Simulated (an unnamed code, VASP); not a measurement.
## SrTiO3: VASP beside the unnamed code

```
Sr Ti O
1.0
     3.91270    0.00000    0.00000
     0.00000    3.91270    0.00000
     0.00000    0.00000    3.91270
Sr Ti O
1 1 3
Direct
  0.00000 0.00000 0.00000
  0.50000 0.50000 0.50000
  0.50000 0.00000 0.50000
  0.50000 0.50000 0.00000
  0.00000 0.50000 0.50000
```

Alike in both runs: task relaxation of cell and atoms; functional r2SCAN; k mesh 8 × 8 × 8; occupations gaussian, width 0.02 eV; no spin polarisation.

|  | VASP | unnamed code |
| --- | --- | --- |
| version | VASP 6.6.1 | unnamed code |
| potentials or method | VASP PAW PBE potentials, release 64 (Sr_sv, Ti_sv, O) | scalar-relativistic, plane waves, PAW |
| plane-wave cutoff (eV) | 600 | 500 |
| valence electrons in the cell | 40 | 40 |

```tsv
	VASP	unnamed code	unnamed code less VASP
gap on the k mesh at the Fermi level, each at its own relaxed structure (eV)	2.27	2.26	-0.005
relaxed volume (Å³/atom)	11.98	11.93	-0.045
relaxed length of the cell vector where the two differ most in proportion (Å)	3.912	3.907	-0.0049
```

VASP's potentials were made for PBE, not for r2SCAN.

Run times:

|  | VASP | unnamed code |
| --- | --- | --- |
| wall time | not given | 4.3 s |
| run on | 1 core | 8 threads |
| processor | Intel Xeon Platinum 8488C (Sapphire Rapids) | Intel Xeon Platinum 8488C (Sapphire Rapids) |
| launch command | `mpirun -np 1 vasp_std > vasp.out` | `dft run input.yaml --threads 8 --pin off --max-ram 20480MiB --backend cpu --events-out ev --progress --plain --runs-dir out` |

Each run was timed once on a shared host, so it is rough. The unnamed code's time covers its whole relaxation, of 3 steps. The unnamed code was a development build.
